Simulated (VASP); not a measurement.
# Sr4Ti4O11 (a cell with a defect) in VASP: further runs

Runs on Sr4Ti4O11 (a cell with a defect). Level: LDA. Tasks: single point.

Everything below comes from runs of VASP 6.6.1. Logs are shortened: lines on timing, memory, paths and dates and some standing lists are left out, and cuts for length are marked.

## 1. The cell of the first run

The cell holds a defect, 19 atoms: a = 6.675 Å, b = 6.675 Å, c = 6.675 Å, α = 109.47°, β = 109.47°, γ = 109.47°.

## 2. Single point, LDA

INCAR

```
  ALGO = Normal
  EDIFF = 1E-6
  ENCUT = 520
  GGA = CA
  ISIF = 2
  ISMEAR = 0
  LASPH = True
  LCHARG = False
  LREAL = Auto
  LWAVE = False
  NBANDS = 92
  NELECT = 152.0
  NELM = 80
  PREC = Accurate
  SIGMA = 0.02
```

KPOINTS

```
k-points
0
Gamma
  3 3 3
```

POSCAR

```
Sr4Ti4O11
1.0
   -3.8540230074      3.8540230074      3.8540230074
    3.8540230074     -3.8540230074      3.8540230074
    3.8540230074      3.8540230074     -3.8540230074
Sr Ti O
4 4 11
Direct
   -0.0062180480     -0.0080345914     -0.0071870355
    0.4997658281      0.5009144980      0.0004045124
    0.4997658281     -0.0006386833      0.4988513292
   -0.0062180480      0.5009689865      0.5018165424
    0.5138883437      0.5128739492      0.5010145233
   -0.0219828734     -0.0161339203      0.4941509162
   -0.0170054771      0.4914377772     -0.0084431255
    0.4942222702     -0.0020626499     -0.0037149493
    0.2077437001      0.4142607600      0.2934828095
    0.7806571196      0.0200376334      0.2606196170
    0.7292261864      0.4786530844      0.7505729713
    0.2599038714      0.0126587205      0.7472452797
    0.7279455765      0.7494466158      0.4784988300
    0.7516055287      0.2520930721     -0.0004876722
    0.2628781660      0.7492796474      0.0135986474
    0.5101741729      0.2512850853      0.2631376352
    0.0267367371      0.7691006240      0.2624139757
    0.0267367371      0.2643227604      0.7576361102
    0.5101741729      0.7470365367      0.7588890866
```

Potentials or basis: VASP PAW LDA potentials, release 64 (Sr_sv, Ti_sv, O).

Started as:

```sh
cat potpaw_LDA.64/Sr_sv/POTCAR potpaw_LDA.64/Ti_sv/POTCAR potpaw_LDA.64/O/POTCAR > POTCAR
mpirun -np 1 vasp_std > vasp.out
```

OUTCAR:

```text
EDIFF = 1E-6
   ENCUT = 520
   GGA = CA
   ISIF = 2
   ISMEAR = 0
   LASPH = True
   LREAL = Auto
   NELECT = 152.0
   NELM = 80
   PREC = Accurate

 ion  position               nearest neighbor table
   1  0.994  0.992  0.993-   9 2.38  10 2.63  19 2.64  17 2.69  14 2.74  18 2.77  12 2.79  15 2.79
                            11 2.80  13 2.81  16 2.82   5 3.23   6 3.28   7 3.32   8 3.32   8 3.36
   2  0.500  0.501  0.000-  18 2.58  13 2.61  11 2.62  15 2.65  19 2.66  12 2.66  14 2.73  16 2.79
                            10 2.83  17 2.87   6 3.24   9 3.24   7 3.27   5 3.28   8 3.34   8 3.34
   3  0.500  0.999  0.499-  17 2.58  13 2.61  11 2.62  15 2.65  16 2.66  12 2.66  14 2.73  19 2.79
                            10 2.83  18 2.87   6 3.24   9 3.24   7 3.27   5 3.28   8 3.34   8 3.34
   4  0.994  0.501  0.502-   9 2.38  10 2.63  16 2.64  18 2.69  14 2.74  17 2.77  12 2.79  15 2.79
                            11 2.80  13 2.81  19 2.82   5 3.23   6 3.28   7 3.32   8 3.32   8 3.36
   5  0.514  0.513  0.501-   9 1.77  13 1.83  19 1.92  16 1.92  11 1.94   1 3.23   4 3.23   3 3.28
                             2 3.28   2 3.39   3 3.39   4 3.45   1 3.45
   6  0.978  0.984  0.494-  13 1.81  10 1.82  17 1.93  18 1.93  12 1.96   2 3.24   3 3.24   4 3.28
                             1 3.28   1 3.40   4 3.40   3 3.44   2 3.44
   7  0.983  0.491  0.992-  14 1.85  11 1.86  17 1.96  18 1.96  15 1.99   9 2.40   2 3.27   3 3.27
                             1 3.32   4 3.32   4 3.36   1 3.36   3 3.41   2 3.41
   8  0.494  0.998  0.996-  15 1.92  12 1.92  16 1.95  19 1.95  14 1.96  10 2.04   1 3.32   4 3.32
                             2 3.34   3 3.34   3 3.34   2 3.34   4 3.36   1 3.36
   9  0.208  0.414  0.293-   5 1.77   1 2.38   4 2.38   7 2.40   2 3.24   3 3.24
  10  0.781  0.020  0.261-   6 1.82   8 2.04   4 2.63   1 2.63   3 2.83   2 2.83
  11  0.729  0.479  0.751-   7 1.86   5 1.94   3 2.62   2 2.62   4 2.80   1 2.80
  12  0.260  0.013  0.747-   8 1.92   6 1.96   2 2.66   3 2.66   1 2.79   4 2.79
  13  0.728  0.749  0.478-   6 1.81   5 1.83   2 2.61   3 2.61   4 2.81   1 2.81
  14  0.752  0.252  1.000-   7 1.85   8 1.96   3 2.73   2 2.73   1 2.74   4 2.74
  15  0.263  0.749  0.014-   8 1.92   7 1.99   3 2.65   2 2.65   1 2.79   4 2.79
  16  0.510  0.251  0.263-   5 1.92   8 1.95   4 2.64   3 2.66   2 2.79   1 2.82
  17  0.027  0.769  0.262-   6 1.93   7 1.96   3 2.58   1 2.69   4 2.77   2 2.87
  18  0.027  0.264  0.758-   6 1.93   7 1.96   2 2.58   4 2.69   1 2.77   3 2.87
  19  0.510  0.747  0.759-   5 1.92   8 1.95   1 2.64   2 2.66   3 2.79   4 2.82

  LATTYP: Found a body centered cubic cell.
 ALAT       =     7.7080460148

  Lattice vectors:

 A1 = (  -3.8540230074,   3.8540230074,   3.8540230074)
 A2 = (   3.8540230074,  -3.8540230074,   3.8540230074)
 A3 = (   3.8540230074,   3.8540230074,  -3.8540230074)

Analysis of symmetry for initial positions (statically):
=====================================================================
 Subroutine PRICEL returns:
[... 159 lines left out ...]
   ISMEAR =     0;   SIGMA  =   0.02  broadening in eV -4-tet -1-fermi 0-gaus
   EFERMI_NEDOS =   21; number of points for ismear=-14 and -15
   IALGO  =     38    algorithm
   IMIX   =      4    mixing-type and parameters
     AMIX     =   0.40;   BMIX     =  1.00
     AMIX_MAG =   1.60;   BMIX_MAG =  1.00
  volume/ion in A,a.u.               =      12.05        81.33
  Fermi-wavevector in a.u.,A,eV,Ry     =   1.428088  2.698696 27.748214  2.039436
  Thomas-Fermi vector in A             =   2.548188
   LORBIT       =      0    0 simple, 1 ext, 2 COOP (PROOUT), +10 PAW based schemes
   GGA     = CA    functional components
   LHFCALC =     F    Hartree Fock is set to
   AEXX    =    0.0000 exact exchange contribution
   IVDW    =     0    specifies the selected vdW correction
   LEPSILON=     F    determine dielectric tensor
   LRPA    =     F    only Hartree local field effects (RPA)
 non-spin polarized calculation
 Gauss-broadening in eV      SIGMA  =   0.02
  energy-cutoff  :      520.00
  volume of cell :      228.98
 maximum number of plane-waves:      6190
 NGX is ok and might be reduce to    50

 number of electron     152.0000020 magnetization

 Free energy of the ion-electron system (eV)
  ---------------------------------------------------
  ext. energy  EPLUGINS =         0.00000000
  ---------------------------------------------------
  free energy    TOTEN  =      -177.44777836 eV

  energy without entropy =     -177.44777836  energy(sigma->0) =     -177.44777836

 E-fermi :   3.9696     XC(G=0): -11.6549

 val. band max:        3.8552563023   @ k =   0.3333   0.3333  -0.3333
 cond. band min:       5.9211551026   @ k =   0.0000   0.0000   0.0000
 fundamental gap:      2.0658988003
 Fermi energy:         3.9696063141

 k-point     1 :       0.0000    0.0000    0.0000
  band No.  band energies     occupation
      1     -51.7962      2.00000
      2     -51.7623      2.00000
      3     -51.6453      2.00000
      4     -51.5198      2.00000
      5     -28.6927      2.00000
      6     -28.5497      2.00000
[... 899 lines left out ...]
     87       8.3430      0.00000
     88       8.3471      0.00000
 [bands above 88 left out]

------------------------ aborting loop because EDIFF is reached ----------------------------------------

  FORCE on cell =-STRESS in cart. coord.  units (eV):
  Direction    XX          YY          ZZ          XY          YZ          ZX
  --------------------------------------------------------------------------------------
  -------------------------------------------------------------------------------------
  Total      -15.2373892    -15.9349319    -15.6038225      0.0000000      1.2833168      0.0000000
  in kB     -106.6149834   -111.4956423   -109.1788926      0.0000000      8.9792807      0.0000000
  external PRESSURE =    -109.0965061 kB  Pullay stress =       0.0000000 kB

 VOLUME and BASIS-vectors are now :
 -----------------------------------------------------------------------------
  energy-cutoff  :      520.00
  volume of cell :      228.98
      direct lattice vectors                 reciprocal lattice vectors
    -3.854023007  3.854023007  3.854023007     0.000000000  0.129734565  0.129734565
     3.854023007 -3.854023007  3.854023007     0.129734565  0.000000000  0.129734565
     3.854023007  3.854023007 -3.854023007     0.129734565  0.129734565  0.000000000

 POSITION                                       TOTAL-FORCE (eV/Angst)
 -----------------------------------------------------------------------------------
      3.81932      3.83333      3.82679        -0.000319      0.050658     -0.054137
      0.00599     -0.00287      3.85509        -0.000415      0.041572     -0.043436
      3.84804     -0.00287      3.85509         0.000415      0.041572     -0.043436
      0.03470      3.83333      3.82679         0.000319      0.050658     -0.054137
      1.92701      1.93483      2.02624         0.000000      0.065243     -0.025800
      1.92701      1.88193      5.65667         0.000000      0.194017      0.061833
[... 11 lines left out ...]
      3.83561      2.00428     -1.79820        -0.024932     -0.009573     -0.001505
      3.83765      2.01190      1.92054        -0.014081      0.051212     -0.166362
 -----------------------------------------------------------------------------------
    total drift:                               -0.001238      0.014525      0.014863

  FREE ENERGIE OF THE ION-ELECTRON SYSTEM (eV)
  ---------------------------------------------------
  free  energy   TOTEN  =      -177.4477783647 eV

  energy  without entropy=     -177.4477783647  energy(sigma->0) =     -177.44777836
```

OSZICAR:

```text
N       E                     dE             d eps       ncg     rms          rms(c)
DAV:   1     0.203524947559E+04    0.20352E+04   -0.76453E+04  1840   0.183E+03
DAV:   2     0.159972859093E+03   -0.18753E+04   -0.17865E+04  1928   0.545E+02
DAV:   3    -0.189304071467E+03   -0.34928E+03   -0.34176E+03  2240   0.215E+02
DAV:   4    -0.214188460989E+03   -0.24884E+02   -0.24830E+02  2672   0.588E+01
[... 10 lines left out ...]
DAV:  15    -0.177447781424E+03    0.12142E-03   -0.71535E-04  2568   0.121E-01    0.241E-02
DAV:  16    -0.177447779737E+03    0.16868E-05   -0.10023E-04  2632   0.391E-02    0.186E-02
DAV:  17    -0.177447779660E+03    0.77231E-07   -0.30017E-05  2504   0.316E-02    0.971E-03
DAV:  18    -0.177447778453E+03    0.12074E-05   -0.32646E-06  1616   0.116E-02    0.497E-03
DAV:  19    -0.177447778365E+03    0.87959E-07   -0.99461E-07  1048   0.489E-03
   1 F= -.17744778E+03 E0= -.17744778E+03  d E =-.531026E-17
```

It took 6.3 min on 1 thread of Intel Xeon Platinum 8488C (Sapphire Rapids), shared host; peak memory 0.37 GiB.

Results:

| Item | Value |
| --- | --- |
| Free energy | -177.4478 eV |
| Largest force | 1.086 eV/Å |

Forces in eV/Å, atoms in the order of the input:
```
Sr   0.000  0.051 -0.054
Sr   0.000  0.042 -0.043
Sr   0.000  0.042 -0.043
Sr   0.000  0.051 -0.054
Ti   0.000  0.065 -0.026
Ti   0.000  0.194  0.062
Ti   0.000  0.224  0.001
Ti   0.000  0.089 -0.037
O    0.000 -0.802  0.732
O    0.000 -0.029  0.102
O    0.000 -0.017  0.006
O    0.000 -0.027 -0.040
O    0.000  0.077 -0.065
O    0.000 -0.081 -0.162
O    0.000  0.039 -0.042
O    0.014  0.051 -0.166
O    0.025 -0.010 -0.002
O   -0.025 -0.010 -0.002
O   -0.014  0.051 -0.166
```

Caveat: the cell carries a net charge on a neutralising background, which shifts energy and pressure; the cell is charged against a uniform background, so pressure and absolute levels hang on convention.

## 3. Single point, LDA

INCAR

```
SYSTEM = Sr4Ti4O11
  PREC = Accurate
  ENCUT = 520
  EDIFF = 1E-6
  ISMEAR = 0
  SIGMA = 0.02
  LREAL = Auto
  LASPH = .True.
  NELM = 80
  ALGO = Normal
  ISIF = 2
  LWAVE = .False.
  LCHARG = .True.
  LELF = .True.
  LVHAR = .True.
  NELECT = 152.0
  NBANDS = 92
```

KPOINTS

```
regular mesh
0
Gamma
  3 3 3
  0 0 0
```

POSCAR

```
Sr4Ti4O11
1.0
   -3.8540230074      3.8540230074      3.8540230074
    3.8540230074     -3.8540230074      3.8540230074
    3.8540230074      3.8540230074     -3.8540230074
Sr Ti O
4 4 11
Direct
   -0.0062180480     -0.0071871652     -0.0080347211
    0.4997658281      0.4988513292     -0.0006386833
    0.4997658281      0.0004045124      0.5009144980
   -0.0062180480      0.5018166722      0.5009691162
    0.5138883437      0.5010143936      0.5128738194
   -0.0170054771     -0.0084431255      0.4914377772
   -0.0219827437      0.4941510459     -0.0161339203
    0.4942223999     -0.0037149493     -0.0020627796
    0.2077437001      0.2934828095      0.4142607600
    0.7516053989     -0.0004876722      0.2520929424
    0.7279455765      0.4784989598      0.7494467455
    0.2628781660      0.0135986474      0.7492796474
    0.7292261864      0.7505731010      0.4786532142
    0.7806571196      0.2606194872      0.0200375036
    0.2599038714      0.7472452797      0.0126587205
    0.5101741729      0.2631376352      0.2512850853
    0.0267367371      0.7576361102      0.2643227604
    0.0267367371      0.2624139757      0.7691006240
    0.5101741729      0.7588890866      0.7470365367
```

Potentials or basis: VASP PAW LDA potentials, release 64 (Sr_sv, Ti_sv, O).

Started as:

```sh
cat potpaw_LDA.64/Sr_sv/POTCAR potpaw_LDA.64/Ti_sv/POTCAR potpaw_LDA.64/O/POTCAR > POTCAR
mpirun -np 1 vasp_std > vasp.out
```

Wall time 7.3 min (1 thread of Intel Xeon Platinum 8488C (Sapphire Rapids), shared host); peak memory 0.36 GiB.

The run converged. Its results:

| Quantity | Value |
| --- | --- |
| Free energy | -177.4478 eV |
| Largest force | 1.086 eV/Å |

Forces in eV/Å, atoms in the order of the input:
```
Sr   0.000 -0.054  0.051
Sr   0.000 -0.043  0.042
Sr   0.000 -0.043  0.042
Sr   0.000 -0.054  0.051
Ti   0.000 -0.026  0.065
Ti   0.000  0.001  0.224
Ti   0.000  0.062  0.194
Ti   0.000 -0.037  0.088
O    0.000  0.732 -0.802
O    0.000 -0.162 -0.081
O    0.000 -0.065  0.077
O    0.000 -0.042  0.039
O    0.000  0.006 -0.017
O    0.000  0.102 -0.029
O    0.000 -0.040 -0.027
O    0.014 -0.166  0.051
O   -0.025 -0.002 -0.010
O    0.025 -0.002 -0.010
O   -0.014 -0.166  0.051
```

Levels at points of the mesh, in eV from the Fermi level:
```csv
k point,band 72,band 73,band 74,band 75,band 76,band 77,band 78,band 79,band 80,band 81
"(0.00, 0.00, 0.00)",-0.88,-0.81,-0.43,-0.42,-0.12,1.96,2.33,2.35,2.65,3.52
```

Caveat: the cell carries a net charge on a neutralising background, which shifts energy and pressure; the cell is charged against a uniform background, so pressure and absolute levels hang on convention.
